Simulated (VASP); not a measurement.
A run of VASP 6.6.1:

Contents of INCAR:

```
SYSTEM = Sn3H2
ALGO = Normal
EDIFF = 1E-6
ENCUT = 520
GGA = PE
ISIF = 2
ISMEAR = 0
LASPH = .TRUE.
LCHARG = .FALSE.
LREAL = .FALSE.
LWAVE = .FALSE.
NBANDS = 55
NELM = 80
PREC = Accurate
SIGMA = 0.1
```

Contents of KPOINTS:

```
k-points
0
G
  3 3 3
  0 0 0
```

File POSCAR:

```
Sn3H2
1.0
    3.2664406157      1.8858803687      5.2643201155
   -3.2664406157      1.8858803687      5.2643201155
    0.0000000000     -3.7717607375      5.2643201154
Sn H
6 4
Direct
    0.1133023376      0.3866976624      0.7500000000
    0.7500000000      0.1133023376      0.3866976624
    0.3866976624      0.7500000000      0.1133023376
    0.8866976624      0.6133023376      0.2500000000
    0.2500000000      0.8866976624      0.6133023376
    0.6133023376      0.2500000000      0.8866976624
    0.8941675614      0.8941675614      0.8941675614
    0.6058324386      0.6058324386      0.6058324386
    0.1058324386      0.1058324386      0.1058324386
    0.3941675614      0.3941675614      0.3941675614
```

Potentials or basis: VASP PAW PBE potentials, release 64 (Sn_d, H).

The run is started by

```bash
$ cat potpaw_PBE.64/Sn_d/POTCAR potpaw_PBE.64/H/POTCAR > POTCAR
$ mpirun -np 1 vasp_std > vasp.out
```

Hardware: 1 thread of Intel(R) Xeon(R) Platinum 8259CL CPU @ 2.50GHz (Skylake/Cascade Lake), with other jobs on the host.

Question: Estimate the wall time of this run.

Answer: Run time: 2.3 min on 1 thread of Intel(R) Xeon(R) Platinum 8259CL CPU @ 2.50GHz (Skylake/Cascade Lake) (shared host), peak memory 0.32 GiB. Counts: scf iterations 14, k points 6.
